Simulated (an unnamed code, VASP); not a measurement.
## Sc2GaP3: VASP beside the unnamed code

```
Sc Ga P
1.0
     4.21967    0.00000    0.00000
    -2.10983    3.65434    0.00000
     0.00000    0.00000    8.28874
Sc Ga P
2 1 3
Cartesian
  0.0000 2.4362 2.0541
  0.0000 2.4362 6.2347
  2.1098 1.2181 0.0000
  2.1098 1.2181 4.1444
  0.0000 0.0000 0.0000
  0.0000 0.0000 4.1444
```

Change from the starting cell: species swapped into the Gd2CoNi3 type (P-6m2, No. 187).

Alike in both runs: task relaxation of cell and atoms; functional PBE; k mesh 6 × 6 × 2; occupations gaussian, width 0.1 eV; no spin polarisation.

|  | VASP | unnamed code |
| --- | --- | --- |
| version | VASP 6.6.1 | unnamed code |
| potentials or method | VASP PAW PBE potentials, release 64 (Sc_sv, Ga_d, P), cutoff 600 eV | scalar-relativistic, plane waves, PAW |
| valence electrons in the cell | 50 | 50 |

The unnamed code gave:

* gap on the k mesh at the Fermi level, each at its own relaxed structure (eV): none
* relaxed volume (Å³/atom): 17.65
* relaxed length of the cell vector where the two differ most in proportion (Å): 7.184

Q: What did VASP give for the same quantities?

A: gap on the k mesh at the Fermi level, each at its own relaxed structure (eV): none; relaxed volume (Å³/atom): 17.73; relaxed length of the cell vector where the two differ most in proportion (Å): 7.201.

A gap of «none» marks a metal or a gap that the smearing closes.

The k mesh is coarse, so the values compare programs but aren't converged. Noted on VASP's run: the volume moved by over 15 %.

Time and hardware:

|  | VASP | unnamed code |
| --- | --- | --- |
| wall time | not given | 39 s |
| run on | 1 core | 1 thread |
| processor | Intel Xeon 6975P-C (Granite Rapids) | Arm Neoverse V2 |
| launch command | `mpirun -np 1 vasp_std > vasp.out` | `dft run input.yaml --threads 1 --pin off --max-ram 2560MiB --backend cpu --events-out ev --progress --plain --runs-dir out` |

Each run was timed once on a shared host, so it is rough. The unnamed code's time covers its whole relaxation, of 7 steps. The unnamed code was a development build.
